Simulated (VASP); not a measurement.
Set up this calculation in VASP 6.6.1, as the native input.

```
Task                   : single point
Functional             : r2SCAN
Potentials or basis    : VASP PAW PBE potentials, release 64 (W_sv, Se)
Cutoff                 : 520 eV
k mesh                 : 12 × 12 × 2
Occupations            : gaussian, width 0.02 eV
Spin                   : no spin polarisation
Dipole correction      : no
Further INCAR settings : ALGO = Normal; EDIFF = 1e-06; NBANDS = 35
```

WSe2:

```
W Se
1.0
     3.34827    0.00000    0.00000
    -1.67413    2.89968    0.00000
     0.00000    0.00000   13.64654
W Se
2 4
Direct
  0.66667 0.33333 0.75000
  0.33333 0.66667 0.25000
  0.33333 0.66667 0.87105
  0.66667 0.33333 0.37105
  0.33333 0.66667 0.62895
  0.66667 0.33333 0.12895
```

This cell differs from its parent crystal: biaxial strain in the a-b plane: +1.0 %.

These files were run (other wordings do the same):

POSCAR

```
WSe2
1.0
    3.3482667925      0.0000000000      0.0000000000
   -1.6741333962      2.8996841009      0.0000000000
    0.0000000000      0.0000000000     13.6465426789
W Se
2 4
Direct
    0.6666666667      0.3333333333      0.7500000000
    0.3333333333      0.6666666667      0.2500000000
    0.3333333333      0.6666666667      0.8710528356
    0.6666666667      0.3333333333      0.3710528356
    0.3333333333      0.6666666667      0.6289471644
    0.6666666667      0.3333333333      0.1289471644
```

INCAR.step1

```
  ALGO = Normal
  EDIFF = 1E-4
  ENCUT = 520
  GGA = PE
  ISMEAR = 0
  LASPH = True
  LCHARG = False
  LREAL = False
  LWAVE = True
  NBANDS = 35
  NELM = 80
  PREC = Accurate
  SIGMA = 0.02
```

INCAR.step2

```
  ALGO = Normal
  EDIFF = 1E-6
  ENCUT = 520
  ISIF = 2
  ISMEAR = 0
  ISTART = 1
  LASPH = True
  LCHARG = False
  LMIXTAU = True
  LREAL = False
  LWAVE = False
  METAGGA = R2SCAN
  NBANDS = 35
  NELM = 80
  PREC = Accurate
  SIGMA = 0.02
```

KPOINTS

```
k-points
0
Gamma
  12 12 2
```

Potentials or basis: VASP PAW PBE potentials, release 64 (W_sv, Se).

Command:

```console
$ cat potpaw_PBE.64/W_sv/POTCAR potpaw_PBE.64/Se/POTCAR > POTCAR
$ cp INCAR.step1 INCAR
$ mpirun -np 1 vasp_std > vasp.out
$ cp INCAR.step2 INCAR
$ mpirun -np 1 vasp_std > vasp.out
```

It gave:

```yaml
Pressure: -1.3 GPa
Largest_force: 0.007 eV/Å
Band_gap_on_the_k_mesh: 1.21 eV (least direct gap 1.47 eV)
```

Caveat: the cell differs from its parent crystal (biaxial strain in the a-b plane: +1.0 %); the PAW data sets were made with another functional, which shifts forces and pressure a little; spin-orbit coupling is left out, which moves the levels of the heavy elements.

Run time: 24 min on 1 thread of Intel Xeon 8259CL, on a shared host, peak memory 0.4 GiB.
